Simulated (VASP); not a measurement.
# BN (P6_3mc) in VASP: further runs

Runs on BN. Level: PBEsol. Tasks: relaxation of the atoms.

Program: VASP 6.6.1. These are calculated values, not measurements. Logs are shortened: lines on timing, memory, paths and dates and some standing lists are left out, and cuts for length are marked.

**1. The cell of the first run**

It takes space group P6_3mc (No. 186, hexagonal). The conventional cell has a = 2.566 Å, b = 2.566 Å, c = 4.200 Å, α = 90.00°, β = 90.00°, γ = 120.00°. Within 2.1 Å of B (site symmetry 3m) lie 4 N at 1.57 to 1.58 Å. N (site symmetry 3m) has 4 B at 1.57 to 1.58 Å within 2.1 Å.

**2. Relaxation of the atoms, PBEsol (strained cell)**

INCAR reads:

```
SYSTEM = BN
  PREC = Accurate
  ENCUT = 520
  EDIFF = 1E-7
  ISMEAR = 0
  SIGMA = 0.02
  LREAL = .False.
  LASPH = .True.
  NELM = 120
  ALGO = Normal
  ISIF = 2
  LWAVE = .False.
  LCHARG = .False.
  GGA = PS
  IBRION = 2
  NSW = 60
  EDIFFG = -0.002
  GGA_COMPAT = .False.
  NELMIN = 4
```

KPOINTS reads:

```
regular mesh
0
Gamma
  9 9 6
  0 0 0
```

POSCAR reads:

```
BN
1.0
    2.5663988972      0.0000000000      0.0000000000
   -1.2831994486      2.2225666412      0.0000000000
    0.0000000000      0.0000000000      4.2002842611
B N
2 2
Direct
    0.3333333333      0.6666666667     -0.0005126207
    0.6666666667      0.3333333333      0.4994873793
    0.3333333333      0.6666666667      0.3745126207
    0.6666666667      0.3333333333      0.8745126207
```

Potentials or basis: VASP PAW PBE potentials, release 64 (B, N).

Launch:

```sh
> cat potpaw_PBE.64/B/POTCAR potpaw_PBE.64/N/POTCAR > POTCAR
> mpirun -np 1 vasp_std > vasp.out
```

OUTCAR:

```text
SYSTEM = BN
   PREC = Accurate
   ENCUT = 520
   EDIFF = 1E-7
   ISMEAR = 0
   LREAL = .False.
   LASPH = .True.
   NELM = 120
   ISIF = 2
   GGA = PS
   IBRION = 2
   NSW = 60
   EDIFFG = -0.002
   NELMIN = 4

 ion  position               nearest neighbor table
   1  0.333  0.667  0.999-   4 1.57   4 1.57   4 1.57   3 1.58
   2  0.667  0.333  0.499-   3 1.57   3 1.57   3 1.57   4 1.58
   3  0.333  0.667  0.375-   2 1.57   2 1.57   2 1.57   1 1.58
   4  0.667  0.333  0.875-   1 1.57   1 1.57   1 1.57   2 1.58

  LATTYP: Found a hexagonal cell.
 ALAT       =     2.5663988972
 C/A-ratio  =     1.6366451317

  Lattice vectors:

 A1 = (   2.5663988972,   0.0000000000,   0.0000000000)
 A2 = (  -1.2831994486,   2.2225666412,   0.0000000000)
 A3 = (   0.0000000000,   0.0000000000,   4.2002842611)

Analysis of symmetry for initial positions (statically):
=====================================================================
 Subroutine PRICEL returns:
 Original cell was already a primitive cell.

 Routine SETGRP: Setting up the symmetry group for a
 hexagonal supercell.

 Subroutine GETGRP returns: Found 12 space group operations
 (whereof  6 operations were pure point group operations)
 out of a pool of 24 trial point group operations.

The static configuration has the point symmetry C_3v.
 The point group associated with its full space group is C_6v.

Analysis of symmetry for dynamics (positions and initial velocities):
=====================================================================
 Subroutine PRICEL returns:
 Original cell was already a primitive cell.

 Routine SETGRP: Setting up the symmetry group for a
 hexagonal supercell.

 Subroutine GETGRP returns: Found 12 space group operations
 (whereof  6 operations were pure point group operations)
 out of a pool of 24 trial point group operations.

The dynamic configuration has the point symmetry C_3v.
 The point group associated with its full space group is C_6v.

 Subroutine INISYM returns: Found 12 space group operations
 (whereof  6 operations are pure point group operations),
 and found     1 'primitive' translations

----------------------------------------------------------------------------------------

                                     Primitive cell

  volume of cell :      23.9584

[... 111 lines left out ...]
     AMIX     =   0.40;   BMIX     =  1.00
     AMIX_MAG =   1.60;   BMIX_MAG =  1.00
  volume/ion in A,a.u.               =       5.99        40.42
  Fermi-wavevector in a.u.,A,eV,Ry     =   1.430965  2.704131 27.860109  2.047660
  Thomas-Fermi vector in A             =   2.550753
   LORBIT       =      0    0 simple, 1 ext, 2 COOP (PROOUT), +10 PAW based schemes
   GGA     = PS    functional components
   LHFCALC =     F    Hartree Fock is set to
   AEXX    =    0.0000 exact exchange contribution
   IVDW    =     0    specifies the selected vdW correction
   LEPSILON=     F    determine dielectric tensor
   LRPA    =     F    only Hartree local field effects (RPA)
 conjugate gradient relaxation of ions
 non-spin polarized calculation
 Gauss-broadening in eV      SIGMA  =   0.02
  energy-cutoff  :      520.00
  volume of cell :       23.96
 maximum number of plane-waves:       652
 NGX is ok and might be reduce to    20

--------------------------------------- Ionic step        1  -------------------------------------------

 number of electron      16.0000000 magnetization

 Free energy of the ion-electron system (eV)
  ---------------------------------------------------
  ext. energy  EPLUGINS =         0.00000000
  ---------------------------------------------------
  free energy    TOTEN  =       -36.61260179 eV

  energy without entropy =      -36.61260179  energy(sigma->0) =      -36.61260179

------------------------ aborting loop because EDIFF is reached ----------------------------------------

  FORCE on cell =-STRESS in cart. coord.  units (eV):
  Direction    XX          YY          ZZ          XY          YZ          ZX
  --------------------------------------------------------------------------------------
  -------------------------------------------------------------------------------------
  Total       -1.4630255     -1.4630255      0.0078869      0.0000000      0.0000000      0.0000000
  in kB      -97.8373887    -97.8373887      0.5274248      0.0000000      0.0000000      0.0000000
  external PRESSURE =     -65.0491175 kB  Pullay stress =       0.0000000 kB
[... 63 lines left out ...]
--------------------------------------- Ionic step        3  -------------------------------------------

 number of electron      16.0000000 magnetization

 Free energy of the ion-electron system (eV)
  ---------------------------------------------------
  ext. energy  EPLUGINS =         0.00000000
  ---------------------------------------------------
  free energy    TOTEN  =       -36.61263569 eV

  energy without entropy =      -36.61263569  energy(sigma->0) =      -36.61263569

 E-fermi :   7.4633     XC(G=0): -12.9379

 val. band max:        7.3365760661   @ k =   0.0000   0.0000   0.0000
 cond. band min:      12.3679966593   @ k =   0.3333   0.3333   0.0000
 fundamental gap:      5.0314205932
 Fermi energy:         7.4632817213

 k-point     1 :       0.0000    0.0000    0.0000
  band No.  band energies     occupation
      1     -12.9222      2.00000
      2      -8.6893      2.00000
      3      -3.5069      2.00000
      4       5.1542      2.00000
      5       5.1542      2.00000
      6       7.1107      2.00000
      7       7.3366      2.00000
      8       7.3366      2.00000
      9      15.4997      0.00000
     10      15.4997      0.00000
     11      16.1369      0.00000
     12      16.4455      0.00000
[... 331 lines left out ...]
 k-point    24 :       0.3333    0.3333    0.1667
  band No.  band energies     occupation
      1      -7.6359      2.00000
      2      -7.6359      2.00000
      3      -1.7022      2.00000
      4      -0.4268      2.00000
      5      -0.4268      2.00000
      6       1.6028      2.00000
      7       2.7412      2.00000
      8       2.7412      2.00000
      9      13.1203      0.00000
     10      19.2427      0.00000
     11      19.2427      0.00000
     12      20.6213      0.00000

 [... further k-points ...]

------------------------ aborting loop because EDIFF is reached ----------------------------------------

  FORCE on cell =-STRESS in cart. coord.  units (eV):
  Direction    XX          YY          ZZ          XY          YZ          ZX
  --------------------------------------------------------------------------------------
  -------------------------------------------------------------------------------------
  Total       -1.4657724     -1.4657724      0.0118725      0.0000000      0.0000000     -0.0000000
  in kB      -98.0210810    -98.0210810      0.7939520      0.0000000      0.0000000     -0.0000000
  external PRESSURE =     -65.0827367 kB  Pullay stress =       0.0000000 kB
[... 19 lines left out ...]
  FREE ENERGIE OF THE ION-ELECTRON SYSTEM (eV)
  ---------------------------------------------------
  free  energy   TOTEN  =       -36.6126356877 eV

  energy  without entropy=      -36.6126356877  energy(sigma->0) =      -36.61263569

 reached required accuracy - stopping structural energy minimisation
```

Wall time 24 s (1 thread of Intel Xeon 8481C, shared host); peak memory 0.14 GiB.

What came out:

```
Free energy               : -36.6126 eV
Energy gained by relaxing : 0.0 meV/atom
Ionic steps               : 3
Pressure after relaxing   : -6.5 GPa
Band gap on the k mesh    : 5.03 eV (least direct gap 8.07 eV)
```

Stress tensor (GPa, compression positive):
```
-9.80  0.00  0.00
 0.00 -9.80  0.00
 0.00  0.00  0.08
```

Final structure:
```yaml
crystal:
  lattice:
    - [2.56640, 0.00000, 0.00000]
    - [-1.28320, 2.22257, 0.00000]
    - [0.00000, 0.00000, 4.20028]
  atoms:
    - { symbol: B, position: [0.33333, 0.66667, 0.99963] }
    - { symbol: B, position: [0.66667, 0.33333, 0.49963] }
    - { symbol: N, position: [0.33333, 0.66667, 0.37437] }
    - { symbol: N, position: [0.66667, 0.33333, 0.87437] }
```

Caveat: the cell differs from its parent crystal (strained cell); the PAW data sets were made with another functional, which shifts forces and pressure a little.

**3. Relaxation of the atoms, PBEsol (strained cell)**

INCAR reads:

```
PREC = Accurate ; ENCUT = 520
EDIFF = 1E-7 ; ISMEAR = 0
SIGMA = 0.02 ; LREAL = False
LASPH = True ; NELM = 120
ALGO = Normal ; ISIF = 2
LWAVE = False ; LCHARG = False
GGA = PS ; IBRION = 2
NSW = 60 ; EDIFFG = -0.002
GGA_COMPAT = False ; NELMIN = 4
```

KPOINTS reads:

```
Automatic mesh
0
Gamma
  9 9 6
```

POSCAR reads:

```
BN
1.0
    2.5663988972      0.0000000000      0.0000000000
   -1.2831994486      2.2225666412      0.0000000000
    0.0000000000      0.0000000000      4.1981590417
B N
2 2
Direct
    0.3333333333      0.6666666667     -0.0003707767
    0.6666666667      0.3333333333      0.4996292233
    0.3333333333      0.6666666667      0.3743707767
    0.6666666667      0.3333333333      0.8743707767
```

Potentials or basis: VASP PAW PBE potentials, release 64 (B, N).

Launch:

```sh
> cat potpaw_PBE.64/B/POTCAR potpaw_PBE.64/N/POTCAR > POTCAR
> mpirun -np 1 vasp_std > vasp.out
```

Run time: 13 s. Hardware: 1 thread of Intel Xeon 8481C, shared host; peak memory 0.14 GiB.

It converged, with:

- Free energy: -36.6126 eV
- Pressure after relaxing: -6.3 GPa
- Band gap on the k mesh: 5.03 eV (least direct gap 8.07 eV)

Stress tensor (GPa, compression positive):
```
-9.78  0.00  0.00
 0.00 -9.78  0.00
 0.00  0.00  0.60
```

Final structure:
```yaml
crystal:
  lattice:
    - [2.56640, 0.00000, 0.00000]
    - [-1.28320, 2.22257, 0.00000]
    - [0.00000, 0.00000, 4.19816]
  atoms:
    - { symbol: B, position: [0.33333, 0.66667, 0.99963] }
    - { symbol: B, position: [0.66667, 0.33333, 0.49963] }
    - { symbol: N, position: [0.33333, 0.66667, 0.37437] }
    - { symbol: N, position: [0.66667, 0.33333, 0.87437] }
```

Levels at points of the mesh, in eV from the valence-band top:
```csv
k point,band 5,band 6,band 7,band 8,band 9,band 10,band 11,band 12
"(0.00, 0.00, 0.00)",-2.19,-0.22,0.00,0.00,8.16,8.16,8.82,9.11
"(0.00, 0.00, 0.50)",-1.21,-1.21,-1.21,-1.21,9.16,9.16,9.73,9.73
```

Caveat: the cell differs from its parent crystal (strained cell); the PAW data sets were made with another functional, which shifts forces and pressure a little.

**4. Relaxation of the atoms, PBEsol (strained cell)**

INCAR reads:

```
ALGO = Normal
EDIFF = 1E-7
EDIFFG = -0.002
ENCUT = 520
GGA = PS
GGA_COMPAT = F
IBRION = 2
ISIF = 2
ISMEAR = 0
LASPH = T
LCHARG = F
LREAL = F
LWAVE = F
NELM = 120
NELMIN = 4
NSW = 60
PREC = Accurate
SIGMA = 0.02
```

KPOINTS reads:

```
k-points
0
Gamma
  9 9 6
```

Changes to POSCAR since step 3:

```diff
@@ -4,3 +4,3 @@
    -1.2831994486      2.2225666412      0.0000000000
-    0.0000000000      0.0000000000      4.1981590417
+    0.0000000000      0.0000000000      4.1983510509
 B N
```

Launch:

```sh
> cat potpaw_PBE.64/B/POTCAR potpaw_PBE.64/N/POTCAR > POTCAR
> mpirun -np 1 vasp_std > vasp.out
```

Wall time 14 s (1 thread of Intel Xeon 8481C, shared host); peak memory 0.13 GiB.

Results (log left out):

```yaml
Free_energy: -36.6126 eV
Pressure_after_relaxing: -6.3 GPa
Band_gap_on_the_k_mesh: 5.03 eV (least direct gap 8.07 eV)
```

Stress tensor (GPa, compression positive):
```
-9.78  0.00  0.00
 0.00 -9.78  0.00
 0.00  0.00  0.55
```

Final structure:
```
B N
1.0
     2.56640    0.00000    0.00000
    -1.28320    2.22257    0.00000
     0.00000    0.00000    4.19835
B N
2 2
Direct
  0.33333 0.66667 0.99963
  0.66667 0.33333 0.49963
  0.33333 0.66667 0.37437
  0.66667 0.33333 0.87437
```

Levels at points of the mesh, in eV from the valence-band top:
```csv
k point,band 5,band 6,band 7,band 8,band 9,band 10,band 11,band 12
"(0.00, 0.00, 0.00)",-2.19,-0.22,0.00,0.00,8.16,8.16,8.82,9.11
"(0.00, 0.00, 0.50)",-1.21,-1.21,-1.21,-1.21,9.16,9.16,9.73,9.73
```

Caveat: the cell differs from its parent crystal (strained cell); the PAW data sets were made with another functional, which shifts forces and pressure a little. A k mesh can miss the band edges.

**5. Relaxation of the atoms, PBEsol (strained cell)**

INCAR reads:

```
SYSTEM = BN
ALGO = Normal
EDIFF = 1E-7
EDIFFG = -0.002
ENCUT = 520
GGA = PS
GGA_COMPAT = .False.
IBRION = 2
ISIF = 2
ISMEAR = 0
LASPH = .True.
LCHARG = .False.
LREAL = .False.
LWAVE = .False.
NELM = 120
NELMIN = 4
NSW = 60
PREC = Accurate
SIGMA = 0.02
```

KPOINTS reads:

```
k-points
0
Gamma
  9 9 6
  0 0 0
```

POSCAR reads:

```
BN
1.0
    2.5663988972      0.0000000000      0.0000000000
   -1.2831994486      2.2225666412      0.0000000000
    0.0000000000      0.0000000000      4.3041754632
B N
2 2
Direct
    0.3333333333      0.6666666667     -0.0004222430
    0.6666666667      0.3333333333      0.4995777570
    0.3333333333      0.6666666667      0.3744222430
    0.6666666667      0.3333333333      0.8744222430
```

Potentials or basis: VASP PAW PBE potentials, release 64 (B, N).

Launch:

```sh
> cat potpaw_PBE.64/B/POTCAR potpaw_PBE.64/N/POTCAR > POTCAR
> mpirun -np 1 vasp_std > vasp.out
```

OUTCAR:

```text
SYSTEM = BN
   EDIFF = 1E-7
   EDIFFG = -0.002
   ENCUT = 520
   GGA = PS
   IBRION = 2
   ISIF = 2
   ISMEAR = 0
   LASPH = .True.
   LREAL = .False.
   NELM = 120
   NELMIN = 4
   NSW = 60
   PREC = Accurate

 ion  position               nearest neighbor table
   1  0.333  0.667  1.000-   4 1.58   4 1.58   4 1.58   3 1.61
   2  0.667  0.333  0.500-   3 1.58   3 1.58   3 1.58   4 1.61
   3  0.333  0.667  0.374-   2 1.58   2 1.58   2 1.58   1 1.61
   4  0.667  0.333  0.874-   1 1.58   1 1.58   1 1.58   2 1.61

  LATTYP: Found a hexagonal cell.
 ALAT       =     2.5663988972
 C/A-ratio  =     1.6771264467

  Lattice vectors:

 A1 = (   2.5663988972,   0.0000000000,   0.0000000000)
 A2 = (  -1.2831994486,   2.2225666412,   0.0000000000)
 A3 = (   0.0000000000,   0.0000000000,   4.3041754632)

Analysis of symmetry for initial positions (statically):
=====================================================================
 Subroutine PRICEL returns:
 Original cell was already a primitive cell.

 Routine SETGRP: Setting up the symmetry group for a
 hexagonal supercell.

 Subroutine GETGRP returns: Found 12 space group operations
 (whereof  6 operations were pure point group operations)
 out of a pool of 24 trial point group operations.

The static configuration has the point symmetry C_3v.
 The point group associated with its full space group is C_6v.

Analysis of symmetry for dynamics (positions and initial velocities):
=====================================================================
 Subroutine PRICEL returns:
 Original cell was already a primitive cell.

 Routine SETGRP: Setting up the symmetry group for a
 hexagonal supercell.

 Subroutine GETGRP returns: Found 12 space group operations
 (whereof  6 operations were pure point group operations)
 out of a pool of 24 trial point group operations.

The dynamic configuration has the point symmetry C_3v.
[... 145 lines left out ...]

 number of electron      16.0000002 magnetization

 Free energy of the ion-electron system (eV)
  ---------------------------------------------------
  ext. energy  EPLUGINS =         0.00000000
  ---------------------------------------------------
  free energy    TOTEN  =       -36.56965571 eV

  energy without entropy =      -36.56965571  energy(sigma->0) =      -36.56965571

------------------------ aborting loop because EDIFF is reached ----------------------------------------

  FORCE on cell =-STRESS in cart. coord.  units (eV):
  Direction    XX          YY          ZZ          XY          YZ          ZX
  --------------------------------------------------------------------------------------
  -------------------------------------------------------------------------------------
  Total       -1.6706931     -1.6706931     -3.5546189      0.0000000     -0.0000000      0.0000000
  in kB     -109.0280717   -109.0280717   -231.9715411      0.0000000     -0.0000000      0.0000000
  external PRESSURE =    -150.0092281 kB  Pullay stress =       0.0000000 kB
[... 63 lines left out ...]
--------------------------------------- Ionic step        3  -------------------------------------------

 number of electron      16.0000002 magnetization

 Free energy of the ion-electron system (eV)
  ---------------------------------------------------
  ext. energy  EPLUGINS =         0.00000000
  ---------------------------------------------------
  free energy    TOTEN  =       -36.56966020 eV

  energy without entropy =      -36.56966020  energy(sigma->0) =      -36.56966020

 E-fermi :   7.2130     XC(G=0): -12.8215

 val. band max:        7.0508699855   @ k =   0.0000   0.0000   0.0000
 cond. band min:      12.0498580156   @ k =   0.3333   0.3333   0.0000
 fundamental gap:      4.9989880301
 Fermi energy:         7.2129549073

 k-point     1 :       0.0000    0.0000    0.0000
  band No.  band energies     occupation
      1     -12.9451      2.00000
      2      -9.0381      2.00000
      3      -3.6255      2.00000
      4       5.0989      2.00000
      5       5.0989      2.00000
      6       6.7657      2.00000
      7       7.0509      2.00000
      8       7.0509      2.00000
      9      14.9030      0.00000
     10      15.3415      0.00000
     11      15.3415      0.00000
     12      16.3385      0.00000
[... 331 lines left out ...]
 k-point    24 :       0.3333    0.3333    0.1667
  band No.  band energies     occupation
      1      -7.7282      2.00000
      2      -7.7282      2.00000
      3      -1.7498      2.00000
      4      -0.6083      2.00000
      5      -0.6083      2.00000
      6       1.2755      2.00000
      7       2.5398      2.00000
      8       2.5398      2.00000
      9      12.7417      0.00000
     10      18.2703      0.00000
     11      18.2703      0.00000
     12      20.1503      0.00000

 [... further k-points ...]

------------------------ aborting loop because EDIFF is reached ----------------------------------------

  FORCE on cell =-STRESS in cart. coord.  units (eV):
  Direction    XX          YY          ZZ          XY          YZ          ZX
  --------------------------------------------------------------------------------------
  -------------------------------------------------------------------------------------
  Total       -1.6705209     -1.6705209     -3.5516321      0.0000000      0.0000000      0.0000000
  in kB     -109.0168360   -109.0168360   -231.7766276      0.0000000      0.0000000      0.0000000
  external PRESSURE =    -149.9367665 kB  Pullay stress =       0.0000000 kB
[... 19 lines left out ...]
  FREE ENERGIE OF THE ION-ELECTRON SYSTEM (eV)
  ---------------------------------------------------
  free  energy   TOTEN  =       -36.5696602006 eV

  energy  without entropy=      -36.5696602006  energy(sigma->0) =      -36.56966020

 reached required accuracy - stopping structural energy minimisation
```

It took 25 s on 1 thread of Intel Xeon 8481C, shared host; peak memory 0.13 GiB.

What came out:

```yaml
Free_energy: -36.5697 eV
Energy_gained_by_relaxing: 0.0 meV/atom
Ionic_steps: 3
Pressure_after_relaxing: -15.0 GPa
Band_gap_on_the_k_mesh: 5.00 eV (least direct gap 7.85 eV)
```

Stress tensor (GPa, compression positive):
```
-10.90   0.00   0.00
  0.00 -10.90   0.00
  0.00   0.00 -23.18
```

Final structure:
```
B N
1.0
     2.56640    0.00000    0.00000
    -1.28320    2.22257    0.00000
     0.00000    0.00000    4.30418
B N
2 2
Direct
  0.33333 0.66667 0.99952
  0.66667 0.33333 0.49952
  0.33333 0.66667 0.37448
  0.66667 0.33333 0.87448
```

Caveat: the cell differs from its parent crystal (strained cell); the PAW data sets were made with another functional, which shifts forces and pressure a little.

**6. Summary**

```tsv
cell	gap on the mesh (eV)	pressure (GPa)
atoms relaxed from a = 2.566, b = 2.566, c = 4.200 Å, angles 90.0, 90.0, 120.0°, 4 atoms, atomic positions A	5.03	-6.5
atoms relaxed from a = 2.566, b = 2.566, c = 4.198 Å, angles 90.0, 90.0, 120.0°, 4 atoms, atomic positions B	5.03	-6.3
atoms relaxed from a = 2.566, b = 2.566, c = 4.304 Å, angles 90.0, 90.0, 120.0°, 4 atoms, atomic positions B	5.00	-15.0
```

Alike in all rows: task relaxation of the atoms; level PBEsol; potentials or basis VASP PAW PBE potentials, release 64 (B, N); no spin polarisation; k mesh 9 × 9 × 6; cutoff (eV) 520; smearing gaussian 0.02 eV.

Caveats: the PAW data sets were made with another functional, which shifts forces and pressure a little.

Absolute energies hang on the potentials; compare differences alone.
